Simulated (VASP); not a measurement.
A run of VASP 6.6.1 is set up as follows.

File INCAR:

```
SYSTEM = BeS
PREC = Accurate ; ENCUT = 600
EDIFF = 1E-8 ; ISMEAR = 0
SIGMA = 0.01 ; LREAL = .FALSE.
LASPH = .TRUE. ; NELM = 60
ALGO = Normal ; ISIF = 3
LWAVE = .FALSE. ; LCHARG = .FALSE.
IBRION = 6 ; NFREE = 2
POTIM = 0.015 ; NSW = 1
```

KPOINTS

```
Automatic mesh
0
G
  10 10 10
  0 0 0
```

Contents of POSCAR:

```
BeS
1.0
    0.0000000000      2.3498735774      2.3498735774
    2.3498735774      0.0000000000      2.3498735774
    2.3498735774      2.3498735774      0.0000000000
Be S
1 1
Direct
    0.0000000000      0.0000000000      0.0000000000
    0.7500000000      0.7500000000      0.7500000000
```

Potentials or basis: VASP PAW LDA potentials, release 64 (Be, S).

Launch:

```console
$ cat potpaw_LDA.64/Be/POTCAR potpaw_LDA.64/S/POTCAR > POTCAR
$ mpirun -np 1 vasp_std > vasp.out
```

Task: Estimate the elastic constants C11, C12, C44.

Result: 196, 93, 95 GPa.

Task: What does it give for the Voigt bulk modulus?

Result: 128 GPa.

Task: Predict the highest phonon frequency at Γ, LO-TO splitting left out.

Result: 643 cm⁻¹.

Phonon frequencies in cm⁻¹ (negative: imaginary):
```tsv
q point	frequencies
(0.000, 0.000, 0.000)	0 0 0 643 643 643
```

On the elastic constants: the cell is under a pressure of 7.1 GPa, the mean of the first three numbers on the first "in kB" line of OUTCAR. VASP's IBRION = 6 tables leave the pressure out of the nine constants of the upper-left block (C11, C12, …, C33). This is a convention, and it matters only for a stressed cell: the moduli and the test of stability need the slopes of stress against strain, which include it. So 7.1 GPa was added to those nine, and the others, such as C44, are unchanged. That makes C11 196 GPa in place of 189, and the Voigt bulk modulus 128 GPa in place of 121.

Caveat: the cell is under stress, which shifts elastic constants.

The LDA elastic-constant run behind this (2 atoms in its input) took 5.5 min of wall time on one MPI rank of Intel Xeon Platinum 8488C (Sapphire Rapids). The host was shared with other jobs, which can slow a run.
